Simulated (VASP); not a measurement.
Wanted: the native input for a VASP 6.6.1 run.

```yaml
Task: single point
Functional: r2SCAN
Potentials_or_basis: VASP PAW PBE potentials, release 64 (Li_sv)
Cutoff: 520 eV
k_mesh: 13 × 13 × 13
Occupations: fermi-dirac, width 0.1 eV
Spin: no spin polarisation
Dipole_correction: no
Further_INCAR_settings: ALGO = Normal; EDIFF = 1e-06; NBANDS = 8
```

Li:

```
Li
1.0
     2.80139    0.00000    0.00000
     0.00000    2.80139    0.00000
     0.00000    0.00000    2.80139
Li
1
Direct
  0.00000 0.00000 0.00000
```

This isn't the form of Li at room conditions, which is bcc.

The input as run:

POSCAR

```
Li
1.0
    2.8013932901      0.0000000000      0.0000000000
    0.0000000000      2.8013932901      0.0000000000
    0.0000000000      0.0000000000      2.8013932901
Li
1
Direct
    0.0000000000      0.0000000000      0.0000000000
```

INCAR.step1

```
  PREC = Accurate
  ENCUT = 520
  ISMEAR = -1
  SIGMA = 0.1
  LREAL = False
  LASPH = True
  NELM = 100
  NBANDS = 8
  GGA = PE
  ALGO = Normal
  EDIFF = 1E-4
  LWAVE = True
  LCHARG = False
```

INCAR.step2

```
  PREC = Accurate
  ENCUT = 520
  EDIFF = 1E-6
  ISMEAR = -1
  SIGMA = 0.1
  LREAL = False
  LASPH = True
  NELM = 100
  ALGO = Normal
  ISIF = 2
  LWAVE = False
  LCHARG = False
  METAGGA = R2SCAN
  LMIXTAU = True
  NBANDS = 8
  ISTART = 1
```

KPOINTS

```
regular mesh
0
Gamma
  13 13 13
```

Potentials or basis: VASP PAW PBE potentials, release 64 (Li_sv).

Launch:

```console
$ cat potpaw_PBE.64/Li_sv/POTCAR > POTCAR
$ cp INCAR.step1 INCAR
$ mpirun -np 1 vasp_std > vasp.out
$ cp INCAR.step2 INCAR
$ mpirun -np 1 vasp_std > vasp.out
```

Results of the run:

The band gap on the k mesh is zero (an odd number of electrons rules out a gap without spin polarisation).

It took 47 s on 1 thread of Intel Xeon 8481C (shared host), peak memory 0.14 GiB.
